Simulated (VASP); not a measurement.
# Mo4N in VASP: further runs

The runs below take Mo4N through single point, relaxation of the atoms, with PBEsol.

Everything below comes from runs of VASP 6.6.1. Logs are shortened: lines on timing, memory, paths and dates and some standing lists are left out, and cuts for length are marked.

**1. The cell of the first run**

The cell holds a slab with vacuum, 5 atoms: a = 3.129 Å, b = 3.129 Å, c = 20.043 Å, α = 90.00°, β = 90.00°, γ = 90.00°.

**2. Single point, PBEsol**

Input file INCAR:

```
PREC = Accurate
ENCUT = 520
EDIFF = 1E-6
ISMEAR = 0
SIGMA = 0.1
LREAL = F
LASPH = T
NELM = 80
ALGO = Normal
ISIF = 2
LWAVE = F
LCHARG = F
LDIPOL = T
IDIPOL = 3
DIPOL = 0.5 0.5 0.350
GGA = PS
NBANDS = 38
```

Input file KPOINTS:

```
Automatic mesh
0
Gamma
  9 9 1
```

Input file POSCAR:

```
Mo4N
1.0
    3.1294301619      0.0000000000      0.0000000000
    0.0000000000      3.1294301619      0.0000000000
    0.0000000000      0.0000000000     20.0433475232
Mo N
4 1
Direct
    0.5000000000      0.5000000000      0.1995674622
    0.0000000000      0.0000000000      0.2776340167
    0.5000000000      0.5000000000      0.3579998484
    0.0000000000      0.0000000000      0.4262435461
    0.0000000000      0.3750000000      0.4888721934
```

Potentials or basis: VASP PAW PBE potentials, release 64 (Mo_sv, N).

On the command line:

```bash
cat potpaw_PBE.64/Mo_sv/POTCAR potpaw_PBE.64/N/POTCAR > POTCAR
mpirun -np 1 vasp_std > vasp.out
```

OUTCAR:

```text
PREC = Accurate
   ENCUT = 520
   EDIFF = 1E-6
   ISMEAR = 0
   LREAL = F
   LASPH = T
   NELM = 80
   ISIF = 2
   GGA = PS

 ion  position               nearest neighbor table
   1  0.500  0.500  0.200-   2 2.71   2 2.71   2 2.71   2 2.71   3 3.18
   2  0.000  0.000  0.278-   1 2.71   1 2.71   1 2.71   1 2.71   3 2.74   3 2.74   3 2.74   3 2.74
                             4 2.98
   3  0.500  0.500  0.358-   4 2.60   4 2.60   4 2.60   4 2.60   2 2.74   2 2.74   2 2.74   2 2.74
                             1 3.18
   4  0.000  0.000  0.426-   5 1.72   5 2.32   3 2.60   3 2.60   3 2.60   3 2.60   2 2.98
   5  0.000  0.375  0.489-   4 1.72   4 2.32

  LATTYP: Found a simple tetragonal cell.
 ALAT       =     3.1294301619
 C/A-ratio  =     6.4047914433

  Lattice vectors:

 A1 = (   3.1294301619,   0.0000000000,   0.0000000000)
 A2 = (   0.0000000000,   3.1294301619,   0.0000000000)
 A3 = (   0.0000000000,   0.0000000000,  20.0433475232)

Analysis of symmetry for initial positions (statically):
=====================================================================
 Subroutine PRICEL returns:
 Original cell was already a primitive cell.

 Routine SETGRP: Setting up the symmetry group for a
 simple tetragonal supercell.

 Subroutine GETGRP returns: Found  2 space group operations
 (whereof  2 operations were pure point group operations)
 out of a pool of 16 trial point group operations.

The static configuration has the point symmetry C_1h.

Analysis of symmetry for dynamics (positions and initial velocities):
=====================================================================
 Subroutine PRICEL returns:
 Original cell was already a primitive cell.

 Routine SETGRP: Setting up the symmetry group for a
 simple tetragonal supercell.

 Subroutine GETGRP returns: Found  2 space group operations
 (whereof  2 operations were pure point group operations)
 out of a pool of 16 trial point group operations.

The dynamic configuration has the point symmetry C_1h.

 Subroutine INISYM returns: Found  2 space group operations
 (whereof  2 operations are pure point group operations),
 and found     1 'primitive' translations

----------------------------------------------------------------------------------------

                                     Primitive cell

  volume of cell :     196.2912

  direct lattice vectors                    reciprocal lattice vectors
     3.129430162  0.000000000  0.000000000     0.319546994  0.000000000  0.000000000
     0.000000000  3.129430162  0.000000000     0.000000000  0.319546994  0.000000000
     0.000000000  0.000000000 20.043347523     0.000000000  0.000000000  0.049891866

  length of vectors
     3.129430162  3.129430162 20.043347523     0.319546994  0.319546994  0.049891866

  position of ions in fractional coordinates (direct lattice)
     0.500000000  0.500000000  0.199567462
     0.000000000  0.000000000  0.277634017
     0.500000000  0.500000000  0.357999848
     0.000000000  0.000000000  0.426243546
     0.000000000  0.375000000  0.488872193

  ion indices of the primitive-cell ions
   primitive index   ion index
                 1           1
                 2           2
                 3           3
                 4           4
                 5           5

----------------------------------------------------------------------------------------

 KPOINTS: Automatic mesh

Automatic generation of k-mesh.
 Grid dimensions read from file:
 generate k-points for:    9    9    1

 Generating k-lattice:

  Cartesian coordinates                     Fractional coordinates (reciprocal lattice)
     0.035505222  0.000000000  0.000000000     0.111111111  0.000000000  0.000000000
     0.000000000  0.035505222  0.000000000     0.000000000  0.111111111  0.000000000
     0.000000000  0.000000000  0.049891866     0.000000000  0.000000000  1.000000000

  Length of vectors
     0.035505222  0.035505222  0.049891866

  Shift w.r.t. Gamma in fractional coordinates (k-lattice)
     0.000000000  0.000000000  0.000000000

 Subroutine IBZKPT returns following result:
 ===========================================

 Found     25 irreducible k-points:

 Following reciprocal coordinates:
            Coordinates               Weight
  0.000000  0.000000  0.000000      1.000000
  0.111111  0.000000  0.000000      2.000000
  0.000000  0.111111  0.000000      2.000000
  0.222222  0.000000  0.000000      2.000000
  0.000000  0.222222  0.000000      2.000000
  0.333333  0.000000  0.000000      2.000000
[... 16 lines left out ...]
  0.444444  0.333333  0.000000      4.000000
 -0.333333  0.444444  0.000000      4.000000
   k-points           NKPTS =     25   k-points in BZ     NKDIM =     25   number of bands    NBANDS=     38
   number of dos      NEDOS =    301   number of ions     NIONS =      5
   total plane-waves  NPLWV =  86400
   dimension x,y,z NGX =    24 NGY =   24 NGZ =  150
   dimension x,y,z NGXF=    48 NGYF=   48 NGZF=  300
   ions per type =               4   1
   NGX,Y,Z   is equivalent  to a cutoff of  12.75, 12.75, 12.44 a.u.
   NGXF,Y,Z  is equivalent  to a cutoff of  25.50, 25.50, 24.88 a.u.
 SYSTEM =  unknown system
   PREC   = accura    normal or accurate (medium, high low for compatibility)
   ISTART =      0    job   : 0-new  1-cont  2-samecut
   ICHARG =      2    charge: 1-file 2-atom 10-const
   ISPIN  =      1    spin polarized calculation?
   LNONCOLLINEAR =      F non collinear calculations
   LSORBIT =      F    spin-orbit coupling
   LASPH  =      T    aspherical Exc in radial PAW
   ENCUT  =  520.0 eV  38.22 Ry    6.18 a.u.   5.82  5.82 37.27*2*pi/ulx,y,z
   NELM   =     80;   NELMIN=  2; NELMDL= -5     # of ELM steps
   EDIFF  = 0.1E-05   stopping-criterion for ELM
   LREAL  =      F    real-space projection
   EDIFFG = 0.1E-04   stopping-criterion for IOM
   NSW    =      0    number of steps for IOM
   IBRION =     -1    ionic relax: 0-MD 1-quasi-New 2-CG
   NFREE  =      0    steps in history (QN), initial steepest desc. (CG)
   ISIF   =      2    stress and relaxation
   ISYM   =      2    0-nonsym 1-usesym 2-fastsym
   POTIM  = 0.5000    time-step for ionic-motion
   TEBEG  =    0.0;   TEEND  =   0.0 temperature during run
   PSTRESS=    0.0 pullay stress
   NELECT =      61.0000    total number of electrons
   NUPDOWN=      -1.0000    fix difference up-down
   EMIN   =  10.00;   EMAX   =-10.00  energy-range for DOS
   EFERMI =   0.00;   METHOD = LEGACY
   ISMEAR =     0;   SIGMA  =   0.10  broadening in eV -4-tet -1-fermi 0-gaus
   EFERMI_NEDOS =   21; number of points for ismear=-14 and -15
   IALGO  =     38    algorithm
   IMIX   =      4    mixing-type and parameters
     AMIX     =   0.40;   BMIX     =  1.00
     AMIX_MAG =   1.60;   BMIX_MAG =  1.00
  volume/ion in A,a.u.               =      39.26       264.93
  Fermi-wavevector in a.u.,A,eV,Ry     =   1.108880  2.095479 16.729923  1.229615
  Thomas-Fermi vector in A             =   2.245413
   LORBIT       =      0    0 simple, 1 ext, 2 COOP (PROOUT), +10 PAW based schemes
   GGA     = PS    functional components
   LHFCALC =     F    Hartree Fock is set to
   AEXX    =    0.0000 exact exchange contribution
   IVDW    =     0    specifies the selected vdW correction
   LEPSILON=     F    determine dielectric tensor
   LRPA    =     F    only Hartree local field effects (RPA)
 non-spin polarized calculation
 Gauss-broadening in eV      SIGMA  =   0.10
  energy-cutoff  :      520.00
  volume of cell :      196.29
 maximum number of plane-waves:      5322
   NGX = 11   NGY = 11   NGZ = 75

 dipolmoment           0.000000      0.000000     -0.377706 electrons x Angstroem

 number of electron      60.9999997 magnetization

 dipolmoment           0.000000      0.000000      0.162991 electrons x Angstroem

 Free energy of the ion-electron system (eV)
  ---------------------------------------------------
  ext. energy  EPLUGINS =         0.00000000
  ---------------------------------------------------
  free energy    TOTEN  =       -50.83592076 eV

  energy without entropy =      -50.81654299  energy(sigma->0) =      -50.82623187

 E-fermi :   0.5811     XC(G=0):  -5.7030

 val. band max:        0.5779263107   @ k =   0.4444   0.1111   0.0000
 cond. band min:       0.5844469569   @ k =  -0.1111   0.4444   0.0000
 fundamental gap:      0.0065206462
 Fermi energy:         0.5811357815

 k-point     1 :       0.0000    0.0000    0.0000
  band No.  band energies     occupation
      1     -60.3686      2.00000
      2     -60.2124      2.00000
      3     -59.9823      2.00000
      4     -59.8854      2.00000
      5     -34.8970      2.00000
      6     -34.6617      2.00000
[... 30 lines left out ...]
     37       2.9049      0.00000
     38       3.1611      0.00000

 k-point     2 :       0.1111    0.0000    0.0000
  band No.  band energies     occupation
      1     -60.3528      2.00000
      2     -60.2042      2.00000
      3     -59.9849      2.00000
      4     -59.8967      2.00000
      5     -34.9046      2.00000
      6     -34.7109      2.00000
[... 30 lines left out ...]
     37       2.5796      0.00000
     38       3.3866      0.00000

 k-point     3 :       0.0000    0.1111    0.0000
  band No.  band energies     occupation
      1     -60.3527      2.00000
      2     -60.2041      2.00000
      3     -59.9848      2.00000
      4     -59.8965      2.00000
      5     -34.9549      2.00000
      6     -34.7082      2.00000
[... 30 lines left out ...]
     37       2.5424      0.00000
[... 781 lines left out ...]
 k-point    23 :       0.4444    0.3333    0.0000
  band No.  band energies     occupation
      1     -60.1660      2.00000
      2     -60.0821      2.00000
      3     -60.0425      2.00000
      4     -60.0020      2.00000
      5     -35.1731      2.00000
      6     -34.9623      2.00000
[... 30 lines left out ...]
     37       3.2583      0.00000
     38       3.7183      0.00000

 k-point    24 :      -0.3333    0.4444    0.0000
  band No.  band energies     occupation
      1     -60.1660      2.00000
      2     -60.0820      2.00000
      3     -60.0418      2.00000
      4     -60.0020      2.00000
      5     -35.1986      2.00000
      6     -35.0058      2.00000
[... 30 lines left out ...]
     37       3.1970      0.00000
     38       3.3422      0.00000

 [... further k-points ...]

------------------------ aborting loop because EDIFF is reached ----------------------------------------

 vacuum level on the upper side and lower side of the slab       (xc-potential included)         1.377        -1.614

  FORCE on cell =-STRESS in cart. coord.  units (eV):
  Direction    XX          YY          ZZ          XY          YZ          ZX
  --------------------------------------------------------------------------------------
  -------------------------------------------------------------------------------------
  Total       -0.2900942     -2.5378461      0.5223580      0.0000000      4.1410700      0.0000000
  in kB       -2.3678209    -20.7145300      4.2636155      0.0000000     33.8004414      0.0000000
  external PRESSURE =      -6.2729118 kB  Pullay stress =       0.0000000 kB

 VOLUME and BASIS-vectors are now :
 -----------------------------------------------------------------------------
  energy-cutoff  :      520.00
  volume of cell :      196.29
      direct lattice vectors                 reciprocal lattice vectors
     3.129430162  0.000000000  0.000000000     0.319546994  0.000000000  0.000000000
     0.000000000  3.129430162  0.000000000     0.000000000  0.319546994  0.000000000
     0.000000000  0.000000000 20.043347523     0.000000000  0.000000000  0.049891866

 POSITION                                       TOTAL-FORCE (eV/Angst)
 -----------------------------------------------------------------------------------
      1.56472      1.56472      4.00000         0.000000     -0.328814      1.920414
      0.00000      0.00000      5.56472         0.000000      0.508577     -1.686281
      1.56472      1.56472      7.17552         0.000000     -0.717821     -3.044050
      0.00000      0.00000      8.54335         0.000000     -1.998208      2.736237
      0.00000      1.17354      9.79864         0.000000      2.536266      0.073681
 -----------------------------------------------------------------------------------
    total drift:                                0.000000      0.000061      0.000449

  FREE ENERGIE OF THE ION-ELECTRON SYSTEM (eV)
  ---------------------------------------------------
  free  energy   TOTEN  =       -50.8359207560 eV

  energy  without entropy=      -50.8165429877  energy(sigma->0) =      -50.82623187

 vacuum level on the upper side and lower side of the slab         7.443         4.376
```

Run time: 5.8 min. Hardware: 1 thread of AMD EPYC 7R13, shared host; peak memory 0.36 GiB.

Results:

| Item | Value |
| --- | --- |
| Free energy | -50.8359 eV |
| Largest force | 3.388 eV/Å |
| Band gap on the k mesh | zero (an odd number of electrons rules out a gap without spin polarisation) |

Forces in eV/Å, atoms in the order of the input:
```
Mo   0.000 -0.329  1.920
Mo   0.000  0.509 -1.686
Mo   0.000 -0.718 -3.044
Mo   0.000 -1.998  2.736
N    0.000  2.536  0.074
```

Caveat: the PAW data sets were made with another functional, which shifts forces and pressure a little.

[end of part 1 of 2]
